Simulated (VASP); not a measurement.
# Pb in VASP: single point with PBE+D3(BJ)

Aim: the single point of Pb with PBE+D3(BJ).

Program: VASP 6.6.1. These are calculated values, not measurements. Logs are shortened: lines on timing, memory, paths and dates and some standing lists are left out, and cuts for length are marked.

## (1) The cell of the first run

The cell holds a slab with vacuum, 3 atoms: a = 3.507 Å, b = 3.507 Å, c = 24.026 Å, α = 90.00°, β = 90.00°, γ = 120.00°.

## (2) Single point, PBE+D3(BJ)

INCAR reads:

```
SYSTEM = Pb
PREC     = Accurate       ! precision mode
ENCUT    = 400            ! plane-wave cutoff, eV
EDIFF    = 1E-6           ! SCF threshold, eV
ISMEAR   = 1              ! smearing method
SIGMA    = 0.1            ! smearing width, eV
LREAL    = .False.        ! projectors in reciprocal space
LASPH    = .True.         ! aspherical terms in the spheres
NELM     = 120            ! most SCF steps
ALGO     = Normal         ! electronic algorithm
ISIF     = 2              ! what is computed and relaxed
LWAVE    = .False.        ! write WAVECAR
LCHARG   = .False.        ! write CHGCAR
LDIPOL   = .True.       
IDIPOL   = 3            
DIPOL    = 0.5 0.5 0.405
GGA      = PE             ! functional
IVDW     = 12             ! dispersion correction
NBANDS   = 28             ! bands
GGA_COMPAT= .False.      
NELMDL   = -8
```

KPOINTS reads:

```
Automatic mesh
0
Gamma
  12 12 1
  0 0 0
```

POSCAR reads:

```
Pb
1.0
    3.5065460140      0.0000000000      0.0000000000
   -1.7532730070      3.0367579276      0.0000000000
    0.0000000000      0.0000000000     24.0261921965
Pb
3
Direct
    0.0000000000      0.0000000000      0.2913487057
    0.6666666667      0.3333333333      0.4039171511
    0.3333333333      0.6666666667      0.5184224443
```

Potentials or basis: VASP PAW PBE potentials, release 64 (Pb_d).

Command:

```bash
$ cat potpaw_PBE.64/Pb_d/POTCAR > POTCAR
$ mpirun -np 1 vasp_std > vasp.out
```

OUTCAR:

```text
SYSTEM = Pb
   PREC = Accurate
   ENCUT = 400
   EDIFF = 1E-6
   ISMEAR = 1
   LREAL = .False.
   LASPH = .True.
   NELM = 120
   ISIF = 2
   GGA = PE
   IVDW = 12
   NELMDL = -8
 IVDW          = 12

 ion  position               nearest neighbor table
   1  0.000  0.000  0.291-   2 3.38   2 3.38   2 3.38
   2  0.667  0.333  0.404-   1 3.38   1 3.38   1 3.38   3 3.42   3 3.42   3 3.42
   3  0.333  0.667  0.518-   2 3.42   2 3.42   2 3.42

  LATTYP: Found a hexagonal cell.
 ALAT       =     3.5065460140
 C/A-ratio  =     6.8518114693

  Lattice vectors:

 A1 = (   3.5065460140,   0.0000000000,   0.0000000000)
 A2 = (  -1.7532730070,   3.0367579276,   0.0000000000)
 A3 = (   0.0000000000,   0.0000000000,  24.0261921965)

Analysis of symmetry for initial positions (statically):
=====================================================================
 Subroutine PRICEL returns:
 Original cell was already a primitive cell.

 Routine SETGRP: Setting up the symmetry group for a
 hexagonal supercell.

 Subroutine GETGRP returns: Found  6 space group operations
 (whereof  6 operations were pure point group operations)
 out of a pool of 24 trial point group operations.

The static configuration has the point symmetry C_3v.

Analysis of symmetry for dynamics (positions and initial velocities):
=====================================================================
 Subroutine PRICEL returns:
 Original cell was already a primitive cell.

 Routine SETGRP: Setting up the symmetry group for a
 hexagonal supercell.

 Subroutine GETGRP returns: Found  6 space group operations
 (whereof  6 operations were pure point group operations)
 out of a pool of 24 trial point group operations.

The dynamic configuration has the point symmetry C_3v.

 Subroutine INISYM returns: Found  6 space group operations
 (whereof  6 operations are pure point group operations),
 and found     1 'primitive' translations

----------------------------------------------------------------------------------------

                                     Primitive cell

  volume of cell :     255.8437

  direct lattice vectors                    reciprocal lattice vectors
     3.506546014  0.000000000  0.000000000     0.285180915  0.164649278  0.000000000
    -1.753273007  3.036757928  0.000000000     0.000000000  0.329298556  0.000000000
     0.000000000  0.000000000 24.026192196     0.000000000  0.000000000  0.041621244

  length of vectors
     3.506546014  3.506546014 24.026192196     0.329298556  0.329298556  0.041621244

  position of ions in fractional coordinates (direct lattice)
     0.000000000  0.000000000  0.291348706
     0.666666667  0.333333333  0.403917151
     0.333333333  0.666666667  0.518422444

  ion indices of the primitive-cell ions
   primitive index   ion index
                 1           1
                 2           2
                 3           3

----------------------------------------------------------------------------------------

 KPOINTS: Automatic mesh

Automatic generation of k-mesh.
 Grid dimensions read from file:
 generate k-points for:   12   12    1

 Generating k-lattice:

  Cartesian coordinates                     Fractional coordinates (reciprocal lattice)
     0.023765076  0.013720773  0.000000000     0.083333333  0.000000000  0.000000000
     0.000000000  0.027441546  0.000000000     0.000000000  0.083333333  0.000000000
     0.000000000  0.000000000  0.041621244     0.000000000  0.000000000  1.000000000

  Length of vectors
     0.027441546  0.027441546  0.041621244

  Shift w.r.t. Gamma in fractional coordinates (k-lattice)
     0.000000000  0.000000000  0.000000000

 Subroutine IBZKPT returns following result:
 ===========================================

 Found     19 irreducible k-points:

 Following reciprocal coordinates:
            Coordinates               Weight
  0.000000  0.000000  0.000000      1.000000
  0.083333 -0.000000  0.000000      6.000000
  0.166667  0.000000  0.000000      6.000000
  0.250000 -0.000000  0.000000      6.000000
  0.333333 -0.000000  0.000000      6.000000
  0.416667 -0.000000  0.000000      6.000000
[... 11 lines left out ...]
  0.333333  0.250000  0.000000     12.000000
  0.333333  0.333333  0.000000      2.000000
   k-points           NKPTS =     19   k-points in BZ     NKDIM =     19   number of bands    NBANDS=     28
   number of dos      NEDOS =    301   number of ions     NIONS =      3
   total plane-waves  NPLWV =  92160
   dimension x,y,z NGX =    24 NGY =   24 NGZ =  160
   dimension x,y,z NGXF=    48 NGYF=   48 NGZF=  320
   ions per type =               3
   NGX,Y,Z   is equivalent  to a cutoff of  11.38, 11.38, 11.07 a.u.
   NGXF,Y,Z  is equivalent  to a cutoff of  22.76, 22.76, 22.14 a.u.
 SYSTEM =  Pb
   PREC   = accura    normal or accurate (medium, high low for compatibility)
   ISTART =      0    job   : 0-new  1-cont  2-samecut
   ICHARG =      2    charge: 1-file 2-atom 10-const
   ISPIN  =      1    spin polarized calculation?
   LNONCOLLINEAR =      F non collinear calculations
   LSORBIT =      F    spin-orbit coupling
   LASPH  =      T    aspherical Exc in radial PAW
   ENCUT  =  400.0 eV  29.40 Ry    5.42 a.u.   5.72  5.72 39.18*2*pi/ulx,y,z
   NELM   =    120;   NELMIN=  2; NELMDL= -8     # of ELM steps
   EDIFF  = 0.1E-05   stopping-criterion for ELM
   LREAL  =      F    real-space projection
   EDIFFG = 0.1E-04   stopping-criterion for IOM
   NSW    =      0    number of steps for IOM
   IBRION =     -1    ionic relax: 0-MD 1-quasi-New 2-CG
   NFREE  =      0    steps in history (QN), initial steepest desc. (CG)
   ISIF   =      2    stress and relaxation
   ISYM   =      2    0-nonsym 1-usesym 2-fastsym
   POTIM  = 0.5000    time-step for ionic-motion
   TEBEG  =    0.0;   TEEND  =   0.0 temperature during run
   PSTRESS=    0.0 pullay stress
   NELECT =      42.0000    total number of electrons
   NUPDOWN=      -1.0000    fix difference up-down
   EMIN   =  10.00;   EMAX   =-10.00  energy-range for DOS
   EFERMI =   0.00;   METHOD = LEGACY
   ISMEAR =     1;   SIGMA  =   0.10  broadening in eV -4-tet -1-fermi 0-gaus
   EFERMI_NEDOS =   21; number of points for ismear=-14 and -15
   IALGO  =     38    algorithm
   IMIX   =      4    mixing-type and parameters
     AMIX     =   0.40;   BMIX     =  1.00
     AMIX_MAG =   1.60;   BMIX_MAG =  1.00
  volume/ion in A,a.u.               =      85.28       575.51
  Fermi-wavevector in a.u.,A,eV,Ry     =   0.896396  1.693942 10.932622  0.803525
  Thomas-Fermi vector in A             =   2.018849
   LORBIT       =      0    0 simple, 1 ext, 2 COOP (PROOUT), +10 PAW based schemes
   GGA     = PE    functional components
   LHFCALC =     F    Hartree Fock is set to
   AEXX    =    0.0000 exact exchange contribution
   IVDW    =    12    specifies the selected vdW correction
   LEPSILON=     F    determine dielectric tensor
   LRPA    =     F    only Hartree local field effects (RPA)
 non-spin polarized calculation
 Methfessel and Paxton  Order N= 1 SIGMA  =   0.10
  energy-cutoff  :      400.00
  volume of cell :      255.84
 maximum number of plane-waves:      4672
 NGX is ok and might be reduce to    24

 dipolmoment           0.000000      0.000000      0.000773 electrons x Angstroem

 number of electron      42.0000022 magnetization

 dipolmoment           0.000000      0.000000     -0.000855 electrons x Angstroem

 Free energy of the ion-electron system (eV)
  ---------------------------------------------------
  ext. energy  EPLUGINS =         0.00000000
  ---------------------------------------------------
  free energy    TOTEN  =       -10.21409917 eV

  energy without entropy =      -10.20606204  energy(sigma->0) =      -10.21142013

 E-fermi :   0.1471     XC(G=0):  -4.2257

 val. band max:        0.1434116225   @ k =   0.0833   0.0833   0.0000
 cond. band min:       0.1542478141   @ k =   0.3333   0.0833   0.0000
 fundamental gap:      0.0108361916
 Fermi energy:         0.1470828491

 k-point     1 :       0.0000    0.0000    0.0000
  band No.  band energies     occupation
      1     -16.9223      2.00000
      2     -16.9116      2.00000
      3     -16.8656      2.00000
      4     -16.8656      2.00000
      5     -16.8433      2.00000
      6     -16.8433      2.00000
[... 20 lines left out ...]
     27       6.0770      0.00000
     28       6.4365      0.00000

 k-point     2 :       0.0833   -0.0000    0.0000
  band No.  band energies     occupation
      1     -16.9128      2.00000
      2     -16.9100      2.00000
      3     -16.8656      2.00000
      4     -16.8531      2.00000
      5     -16.8509      2.00000
      6     -16.8278      2.00000
[... 20 lines left out ...]
     27       5.4963      0.00000
     28       6.2174      0.00000

 k-point     3 :       0.1667    0.0000    0.0000
  band No.  band energies     occupation
      1     -16.9204      2.00000
      2     -16.9036      2.00000
      3     -16.8595      2.00000
      4     -16.8498      2.00000
      5     -16.8297      2.00000
      6     -16.8223      2.00000
[... 20 lines left out ...]
     27       4.9195      0.00000
     28       4.9981      0.00000

 k-point     4 :       0.2500   -0.0000    0.0000
  band No.  band energies     occupation
      1     -16.9478      2.00000
      2     -16.9168      2.00000
      3     -16.8629      2.00000
      4     -16.8484      2.00000
      5     -16.8250      2.00000
      6     -16.8116      2.00000
[... 423 lines left out ...]
     27       4.4952      0.00000
     28       5.9851      0.00000

 k-point    18 :       0.3333    0.2500    0.0000
  band No.  band energies     occupation
      1     -16.9294      2.00000
      2     -16.9026      2.00000
      3     -16.8785      2.00000
      4     -16.8414      2.00000
      5     -16.8282      2.00000
      6     -16.8052      2.00000
[... 20 lines left out ...]
     27       3.8986      0.00000
     28       6.2119      0.00000

 k-point    19 :       0.3333    0.3333    0.0000
  band No.  band energies     occupation
      1     -16.9120      2.00000
      2     -16.9057      2.00000
      3     -16.8988      2.00000
      4     -16.8216      2.00000
      5     -16.7953      2.00000
      6     -16.7912      2.00000
[... 20 lines left out ...]
     27       3.2037      0.00000
     28       6.7245      0.00000

------------------------ aborting loop because EDIFF is reached ----------------------------------------

 vacuum level on the upper side and lower side of the slab       (xc-potential included)        -0.123        -0.111

 Edisp (eV)   -0.88581

 E8    (eV) :    -0.4668

  FORCE on cell =-STRESS in cart. coord.  units (eV):
  Direction    XX          YY          ZZ          XY          YZ          ZX
  --------------------------------------------------------------------------------------
  -------------------------------------------------------------------------------------
  Total      -0.14177    -0.14177     0.07941     0.00000     0.00000     0.00000
  in kB      -0.88778    -0.88778     0.49727     0.00000     0.00000     0.00000
  external pressure =       -0.43 kB  Pullay stress =        0.00 kB

 VOLUME and BASIS-vectors are now :
 -----------------------------------------------------------------------------
  energy-cutoff  :      400.00
  volume of cell :      255.84
      direct lattice vectors                 reciprocal lattice vectors
     3.506546014  0.000000000  0.000000000     0.285180915  0.164649278  0.000000000
    -1.753273007  3.036757928  0.000000000     0.000000000  0.329298556  0.000000000
     0.000000000  0.000000000 24.026192196     0.000000000  0.000000000  0.041621244

 POSITION                                       TOTAL-FORCE (eV/Angst)
 -----------------------------------------------------------------------------------
      0.00000      0.00000      7.00000        -0.000000      0.000000     -0.067082
      1.75327      1.01225      9.70459        -0.000000      0.000000      0.082448
     -0.00000      2.02451     12.45572         0.000000     -0.000000     -0.015366
 -----------------------------------------------------------------------------------
    total drift:                               -0.000000     -0.000000     -0.000409

  FREE ENERGIE OF THE ION-ELECTRON SYSTEM (eV)
  ---------------------------------------------------
  free  energy   TOTEN  =       -11.0999085371 eV

  energy  without entropy=      -11.0918714039  energy(sigma->0) =      -11.09722949

 vacuum level on the upper side and lower side of the slab         3.838         3.850
```

Run time: 1.9 min. Hardware: 1 thread of Intel Xeon 8481C, shared host; peak memory 0.3 GiB.

What came out:

| Item | Value |
| --- | --- |
| Free energy | -11.0999 eV |
| Largest force | 0.082 eV/Å |
| Band gap on the k mesh | zero (bands 21 and 22 overlap by 3.58 eV) |
| Dispersion energy per atom | -0.295 eV |

Forces in eV/Å, atoms in the order of the input:
```
Pb   0.000  0.000 -0.067
Pb   0.000  0.000  0.082
Pb   0.000  0.000 -0.015
```

Levels at points of the mesh, in eV from the Fermi level:
| k point | band 18 | band 19 | band 20 | band 21 | band 22 | band 23 | band 24 | band 25 |
| --- | --- | --- | --- | --- | --- | --- | --- | --- |
| (0.00, 0.00, 0.00) | -8.56 | -3.05 | -0.25 | 2.56 | 3.44 | 4.26 | 4.30 | 5.74 |
| (0.50, 0.00, 0.00) | -6.87 | -3.72 | -2.55 | -2.38 | 1.26 | 1.37 | 2.32 | 3.62 |

Caveat: spin-orbit coupling is left out, which moves the levels of the heavy elements.
